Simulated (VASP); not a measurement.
A run of VASP 6.6.1 is set up as follows.

INCAR

```
PREC = Accurate
ENCUT = 520
EDIFF = 1E-6
ISMEAR = 0
SIGMA = 0.15
LREAL = F
LASPH = T
NELM = 150
ALGO = Normal
ISIF = 2
LWAVE = F
LCHARG = F
ISPIN = 2
MAGMOM = 1
LORBIT = 11
NUPDOWN = 1.0
LMAXMIX = 4
GGA = CA
NBANDS = 15
```

File KPOINTS:

```
Automatic mesh
0
Gamma
  24 24 24
```

POSCAR

```
Ni
1.0
    0.0000000000      1.7457037470      1.7457037470
    1.7457037470      0.0000000000      1.7457037470
    1.7457037470      1.7457037470      0.0000000000
Ni
1
Direct
    0.0000000000      0.0000000000      0.0000000000
```

Potentials or basis: VASP PAW LDA potentials, release 64 (Ni).

Command:

```sh
$ cat potpaw_LDA.64/Ni/POTCAR > POTCAR
$ mpirun -np 1 vasp_std > vasp.out
```

Task: Estimate the pressure.

Result: -9.1 GPa.

Caveat: the cell stands under tension; the total moment is fixed, so each spin has its own Fermi level and the state may be an excited one.

Time and hardware: the LDA single point behind this needed 2.1 min on one MPI rank of virtual AMD Turin. The host was shared with other jobs.
